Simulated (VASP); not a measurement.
# SnSe2 (C2/m) in VASP: further runs

SnSe2 is run at these levels: PBE, r2SCAN; tasks: single point.

Program: VASP 6.6.1. These are calculated values, not measurements. Logs are shortened: lines on timing, memory, paths and dates and some standing lists are left out, and cuts for length are marked.

## Step 1: The cell of the first run

Symmetry: C2/m, No. 12, monoclinic system. The conventional cell has a = 6.625 Å, b = 3.902 Å, c = 6.227 Å, α = 90.00°, β = 90.00°, γ = 90.00°. Sn (site symmetry 2/m) has 6 Se at 2.71 to 2.73 Å within 3.6 Å. Se (site symmetry m) has 3 Sn at 2.71 to 2.73 Å within 3.6 Å.

## Step 2: Single point, PBE (uniaxial x strain +2.0%)

INCAR reads:

```
  PREC = Accurate
  ENCUT = 520
  EDIFF = 1E-6
  ISMEAR = -1
  SIGMA = 0.02
  LREAL = False
  LASPH = True
  NELM = 60
  ALGO = Normal
  ISIF = 2
  LWAVE = False
  LCHARG = True
  GGA = PE
  LELF = True
  LVHAR = True
  NBANDS = 20
```

KPOINTS reads:

```
Automatic mesh
0
Gamma
  12 12 4
```

POSCAR reads:

```
SnSe2
1.0
    3.9016523066      0.0000000000      0.0000000000
   -1.9508261533      3.3126764845      0.0000000000
    0.0000000000      0.0000000000      6.2270791596
Sn Se
1 2
Direct
    0.0000000000      0.0000000000      0.0000000000
    0.3335326775      0.6670653551      0.2514316567
    0.6664673225      0.3329346449      0.7485683433
```

Potentials or basis: VASP PAW PBE potentials, release 64 (Sn_d, Se).

Command:

```
> cat potpaw_PBE.64/Sn_d/POTCAR potpaw_PBE.64/Se/POTCAR > POTCAR
> mpirun -np 1 vasp_std > vasp.out
```

OUTCAR:

```text
PREC = Accurate
   ENCUT = 520
   EDIFF = 1E-6
   ISMEAR = -1
   LREAL = False
   LASPH = True
   NELM = 60
   ISIF = 2
   GGA = PE

 ion  position               nearest neighbor table
   1  0.000  0.000  0.000-   2 2.71   3 2.71   3 2.73   2 2.73   3 2.73   2 2.73
   2  0.334  0.667  0.251-   1 2.71   1 2.73   1 2.73
   3  0.666  0.333  0.749-   1 2.71   1 2.73   1 2.73

  Warning from LATTYP: Monoclinic adjustment (A1->A3, A2->A1, A3->A2)!
  LATTYP: Found a base centered orthorhombic cell.
 ALAT       =     3.9016523066
 B/A-ratio  =     1.6980890270
 C/A-ratio  =     1.5960107847

  Lattice vectors:

 A1 = (   1.9508261533,  -3.3126764845,   0.0000000000)
 A2 = (   1.9508261533,   3.3126764845,   0.0000000000)
 A3 = (   0.0000000000,   0.0000000000,   6.2270791596)

Analysis of symmetry for initial positions (statically):
=====================================================================
 Subroutine PRICEL returns:
 Original cell was already a primitive cell.

 Routine SETGRP: Setting up the symmetry group for a
 base centered orthorhombic supercell.

 Subroutine GETGRP returns: Found  4 space group operations
 (whereof  4 operations were pure point group operations)
 out of a pool of  8 trial point group operations.

The static configuration has the point symmetry C_2h.

Analysis of symmetry for dynamics (positions and initial velocities):
=====================================================================
 Subroutine PRICEL returns:
 Original cell was already a primitive cell.

 Routine SETGRP: Setting up the symmetry group for a
 base centered orthorhombic supercell.

 Subroutine GETGRP returns: Found  4 space group operations
 (whereof  4 operations were pure point group operations)
 out of a pool of  8 trial point group operations.

The dynamic configuration has the point symmetry C_2h.

 Subroutine INISYM returns: Found  4 space group operations
 (whereof  4 operations are pure point group operations),
 and found     1 'primitive' translations

----------------------------------------------------------------------------------------

                                     Primitive cell

  volume of cell :      80.4844

[... 82 lines left out ...]
   ISTART =      0    job   : 0-new  1-cont  2-samecut
   ICHARG =      2    charge: 1-file 2-atom 10-const
   ISPIN  =      1    spin polarized calculation?
   LNONCOLLINEAR =      F non collinear calculations
   LSORBIT =      F    spin-orbit coupling
   LASPH  =      T    aspherical Exc in radial PAW
   ENCUT  =  520.0 eV  38.22 Ry    6.18 a.u.   7.25  7.15 11.58*2*pi/ulx,y,z
   NELM   =     60;   NELMIN=  2; NELMDL= -5     # of ELM steps
   EDIFF  = 0.1E-05   stopping-criterion for ELM
   LREAL  =      F    real-space projection
   EDIFFG = 0.1E-04   stopping-criterion for IOM
   NSW    =      0    number of steps for IOM
   IBRION =     -1    ionic relax: 0-MD 1-quasi-New 2-CG
   NFREE  =      0    steps in history (QN), initial steepest desc. (CG)
   ISIF   =      2    stress and relaxation
   ISYM   =      2    0-nonsym 1-usesym 2-fastsym
   POTIM  = 0.5000    time-step for ionic-motion
   TEBEG  =    0.0;   TEEND  =   0.0 temperature during run
   PSTRESS=    0.0 pullay stress
   NELECT =      26.0000    total number of electrons
   NUPDOWN=      -1.0000    fix difference up-down
   EMIN   =  10.00;   EMAX   =-10.00  energy-range for DOS
   EFERMI =   0.00;   METHOD = LEGACY
   ISMEAR =    -1;   SIGMA  =   0.02  broadening in eV -4-tet -1-fermi 0-gaus
   EFERMI_NEDOS =   21; number of points for ismear=-14 and -15
   IALGO  =     38    algorithm
   IMIX   =      4    mixing-type and parameters
     AMIX     =   0.40;   BMIX     =  1.00
     AMIX_MAG =   1.60;   BMIX_MAG =  1.00
  volume/ion in A,a.u.               =      26.83       181.05
  Fermi-wavevector in a.u.,A,eV,Ry     =   1.123299  2.122727 17.167833  1.261800
  Thomas-Fermi vector in A             =   2.259964
   LORBIT       =      0    0 simple, 1 ext, 2 COOP (PROOUT), +10 PAW based schemes
   GGA     = PE    functional components
   LHFCALC =     F    Hartree Fock is set to
   AEXX    =    0.0000 exact exchange contribution
   IVDW    =     0    specifies the selected vdW correction
   LEPSILON=     F    determine dielectric tensor
   LRPA    =     F    only Hartree local field effects (RPA)
 non-spin polarized calculation
  energy-cutoff  :      520.00
  volume of cell :       80.48
 maximum number of plane-waves:      2196
 NGX is ok and might be reduce to    30

 number of electron      25.9999993 magnetization

 Free energy of the ion-electron system (eV)
  ---------------------------------------------------
  ext. energy  EPLUGINS =         0.00000000
  ---------------------------------------------------
  free energy    TOTEN  =       -11.83739837 eV

  energy without entropy =      -11.83739837  energy(sigma->0) =      -11.83739837

 E-fermi :   4.0908     XC(G=0):  -9.2786

 val. band max:        3.7961792449   @ k =  -0.1667   0.0833   0.0000
 cond. band min:       4.3865089641   @ k =   0.0000   0.5000   0.2500
 fundamental gap:      0.5903297191
 Fermi energy:         4.0908370206

 k-point     1 :       0.0000    0.0000    0.0000
  band No.  band energies     occupation
      1     -17.4810      2.00000
      2     -17.4743      2.00000
      3     -17.4459      2.00000
      4     -17.4367      2.00000
      5     -17.4316      2.00000
      6      -9.9231      2.00000
[... 541 lines left out ...]
     19      12.8412      0.00000
     20      13.7012      0.00000

 [... further k-points ...]

------------------------ aborting loop because EDIFF is reached ----------------------------------------

  FORCE on cell =-STRESS in cart. coord.  units (eV):
  Direction    XX          YY          ZZ          XY          YZ          ZX
  --------------------------------------------------------------------------------------
  -------------------------------------------------------------------------------------
  Total        0.4531054      1.1394204      1.3434670      0.0000000      0.0353194      0.0000000
  in kB        9.0198191     22.6820657     26.7439526      0.0000000      0.7030913      0.0000000
  external PRESSURE =      19.4819458 kB  Pullay stress =       0.0000000 kB

 VOLUME and BASIS-vectors are now :
 -----------------------------------------------------------------------------
  energy-cutoff  :      520.00
  volume of cell :       80.48
      direct lattice vectors                 reciprocal lattice vectors
     3.901652307  0.000000000  0.000000000     0.256301670  0.150935355  0.000000000
    -1.950826153  3.312676484  0.000000000     0.000000000  0.301870709  0.000000000
     0.000000000  0.000000000  6.227079160     0.000000000  0.000000000  0.160588933

 POSITION                                       TOTAL-FORCE (eV/Angst)
 -----------------------------------------------------------------------------------
      0.00000      0.00000      0.00000         0.000000      0.000000      0.000000
     -0.00000      2.20977      1.56568         0.000000      0.011926      0.256294
      1.95083      1.10290      4.66139        -0.000000     -0.011926     -0.256294
 -----------------------------------------------------------------------------------
    total drift:                               -0.000000      0.000000      0.000000

  FREE ENERGIE OF THE ION-ELECTRON SYSTEM (eV)
  ---------------------------------------------------
  free  energy   TOTEN  =       -11.8373983711 eV

  energy  without entropy=      -11.8373983682  energy(sigma->0) =      -11.83739837
```

Run time: 1.9 min. Hardware: 1 thread of Intel Xeon Platinum 8488C (Sapphire Rapids), shared host; peak memory 0.38 GiB.

Results:

| Item | Value |
| --- | --- |
| Free energy | -11.8374 eV |
| Pressure | 1.9 GPa |
| Largest force | 0.257 eV/Å |
| Band gap on the k mesh | 0.59 eV (least direct gap 0.93 eV) |

Forces in eV/Å, atoms in the order of the input:
```
Sn   0.000  0.000  0.000
Se   0.000  0.012  0.256
Se   0.000 -0.012 -0.256
```

Levels at points of the mesh, in eV from the valence-band top:
```
           k point  band 9  band 10  band 11  band 12  band 13  band 14  band 15  band 16  band 17  band 18
(0.00, 0.00, 0.00)   -0.72    -0.65    -0.45    -0.37    -0.10     0.83     2.89     4.42     4.61     8.02
(0.50, 0.00, 0.00)   -4.28    -2.87    -2.47    -1.23    -0.30     1.11     3.74     5.31     5.39     6.85
(0.00, 0.50, 0.00)   -4.28    -2.79    -2.65    -1.21    -0.42     0.93     3.54     5.14     5.35     6.91
(0.00, 0.00, 0.50)   -2.02    -0.81    -0.73    -0.30    -0.21     2.22     2.80     4.16     4.36     7.91
(0.50, 0.00, 0.50)   -4.71    -2.32    -1.97    -0.84    -0.67     0.72     4.17     4.73     5.81     6.08
(0.00, 0.50, 0.50)   -4.72    -2.48    -1.96    -0.88    -0.80     0.66     4.06     4.71     5.83     5.95
```

Caveat: the cell differs from its parent crystal (uniaxial x strain +2.0%); semilocal functionals underestimate gaps, and a narrow one can read as zero; spin-orbit coupling is left out, which moves the levels of the heavy elements; this functional lacks dispersion, which binds layers or chains, so the pressure and a relaxed spacing across them are unreliable.

## Step 3: Single point, r2SCAN (uniaxial x strain +2.0%)

POSCAR is that of step 2.

INCAR.step1 reads:

```
PREC = Accurate
ENCUT = 520
ISMEAR = 0
SIGMA = 0.01
LREAL = F
LASPH = T
NELM = 60
NBANDS = 20
GGA = PE
ALGO = Normal
EDIFF = 1E-4
LWAVE = T
LCHARG = F
```

INCAR.step2 reads:

```
PREC = Accurate
ENCUT = 520
EDIFF = 1E-6
ISMEAR = 0
SIGMA = 0.01
LREAL = F
LASPH = T
NELM = 60
ALGO = Normal
ISIF = 2
LWAVE = F
LCHARG = F
METAGGA = R2SCAN
LMIXTAU = T
NBANDS = 20
ISTART = 1
```

KPOINTS is that of step 2.

Potentials or basis: VASP PAW PBE potentials, release 64 (Sn_d, Se).

Command:

```
> cat potpaw_PBE.64/Sn_d/POTCAR potpaw_PBE.64/Se/POTCAR > POTCAR
> cp INCAR.step1 INCAR
> mpirun -np 1 vasp_std > vasp.out
> cp INCAR.step2 INCAR
> mpirun -np 1 vasp_std > vasp.out
```

Run time: 9.6 min. Hardware: 1 thread of Intel Xeon Platinum 8488C (Sapphire Rapids), shared host; peak memory 0.4 GiB.

Results (log left out):

| Quantity | Value |
| --- | --- |
| Free energy | -54.6256 eV |
| Pressure | 0.0 GPa |
| Largest force | 0.023 eV/Å |
| Band gap on the k mesh | 0.87 eV (least direct gap 1.33 eV) |

Forces on the atoms (eV/Å):
```
Sn   0.000  0.000  0.000
Se   0.000  0.001 -0.023
Se   0.000 -0.001  0.023
```

Stress tensor (GPa, compression positive):
```
-1.12  0.00  0.00
 0.00  0.36  0.02
 0.00  0.02  0.64
```

Levels at points of the mesh, in eV from the valence-band top:
| k point | band 9 | band 10 | band 11 | band 12 | band 13 | band 14 | band 15 | band 16 | band 17 | band 18 |
| --- | --- | --- | --- | --- | --- | --- | --- | --- | --- | --- |
| (0.00, 0.00, 0.00) | -0.74 | -0.67 | -0.47 | -0.38 | -0.09 | 1.24 | 3.39 | 4.82 | 5.02 | 8.68 |
| (0.50, 0.00, 0.00) | -4.37 | -2.91 | -2.54 | -1.20 | -0.31 | 1.36 | 4.25 | 5.77 | 5.87 | 7.40 |
| (0.00, 0.50, 0.00) | -4.37 | -2.83 | -2.73 | -1.18 | -0.43 | 1.17 | 4.04 | 5.59 | 5.82 | 7.46 |
| (0.00, 0.00, 0.50) | -2.04 | -0.84 | -0.76 | -0.31 | -0.22 | 2.58 | 3.32 | 4.56 | 4.76 | 8.56 |
| (0.50, 0.00, 0.50) | -4.81 | -2.39 | -1.99 | -0.83 | -0.69 | 0.99 | 4.65 | 5.19 | 6.33 | 6.57 |
| (0.00, 0.50, 0.50) | -4.82 | -2.55 | -1.97 | -0.87 | -0.82 | 0.92 | 4.53 | 5.17 | 6.36 | 6.43 |

Caveat: the cell differs from its parent crystal (uniaxial x strain +2.0%); the PAW data sets were made with another functional, which shifts forces and pressure a little; spin-orbit coupling is left out, which moves the levels of the heavy elements. A k mesh can miss the band edges.
